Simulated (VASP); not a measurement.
# MgO: single point with LDA

System: MgO, a slab with vacuum.

```
Mg O
1.0
     3.12400    0.00000    0.00000
    -1.56200    2.70546    0.00000
     0.00000    0.00000   28.00000
Mg O
1 1
Direct
  0.33333 0.66667 0.51786
  0.66667 0.33333 0.48214
```

- Program: VASP 6.6.1
- Task: single point
- Functional: LDA
- Potentials or basis: VASP PAW LDA potentials, release 64 (Mg, O)
- Cutoff: 520 eV
- k mesh: 9 × 9 × 1
- Occupations: gaussian, width 0.02 eV
- Spin: no spin polarisation
- Dipole correction: yes
- Further INCAR settings: ALGO = Normal; EDIFF = 1e-06; NBANDS = 11; NELMDL = -8

| Quantity | Value |
| --- | --- |
| Largest force | 4.693 eV/Å |
| Band gap on the k mesh | zero (filled and empty bands touch) |

Forces in eV/Å, atoms in the order of the input:
```
Mg   0.000  0.000 -4.693
O    0.000  0.000  4.693
```

Levels at points of the mesh, in eV from the Fermi level:
```tsv
k point	band 2	band 3	band 4	band 5	band 6	band 7
(0.00, 0.00, 0.00)	-3.27	-0.15	0.00	0.00	2.49	3.17
```

It took 56 s on 1 thread of Intel Xeon 8481C, on a shared host, peak memory 0.26 GiB.
